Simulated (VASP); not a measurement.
InGaPdSe2:

```
In Ga Pd Se
1.0
     5.30594    0.00000    0.00000
     0.00000    5.30594    0.00000
     0.00000    0.00000    4.49699
In Ga Pd Se
1 1 1 2
Cartesian
  2.6530 2.6530 2.2485
  0.0000 0.0000 2.2485
  2.6530 2.6530 0.0000
  0.0000 2.6530 2.2485
  2.6530 0.0000 2.2485
```

The cell was generated, and may not be a known phase.

```yaml
Program: VASP 6.6.1
Task: relaxation of cell and atoms
Functional: PBE
Potentials_or_basis: VASP PAW PBE potentials, release 64 (In_d, Ga_d, Pd, Se)
Cutoff: 500 eV
k_mesh: 2 × 2 × 3
Occupations: gaussian, width 0.15 eV
Spin: no spin polarisation
```

At the start: pressure 14.2 GPa; volume 25.32 Å³/atom.

Task: Where does the relaxation end?

Result: Over 4 steps the energy falls by 308.2 meV/atom and the volume is 31.46 Å³/atom (+24.2 %); space group P4/mmm (No. 123, to 0.1 Å) before and after.

Step by step:
```
step  energy change (eV)  largest force (eV/Å)  pressure (GPa)  volume (Å³)
   1              0.0000                0.0000           14.23       126.60
   2             -1.3971                0.0000           -2.22       171.18
   3             -1.5395                0.0000            0.45       155.62
   4             -1.5411                0.0000            0.06       157.30
```

Final structure:
```
In Ga Pd Se
1.0
     5.50422    0.00000    0.00000
     0.00000    5.50422    0.00000
     0.00000    0.00000    5.19209
In Ga Pd Se
1 1 1 2
Direct
  0.50000 0.50000 0.50000
  0.00000 0.00000 0.50000
  0.50000 0.50000 0.00000
  0.00000 0.50000 0.50000
  0.50000 0.00000 0.50000
```

Caveat: the k points lie up to 0.57 Å⁻¹ apart in the final cell, too coarse for converged energies and pressures of a metal; the volume moved by over 15 % at a fixed basis, so the end points are rough; spin-orbit coupling is left out, which moves the levels of the heavy elements.

The PBE cell relaxation behind this (5 atoms in its input) took 1.9 min on one MPI rank of Intel Xeon 8481C. The command was `mpirun -np 1 vasp_std > vasp.out`. The host was shared, so the time is rough.
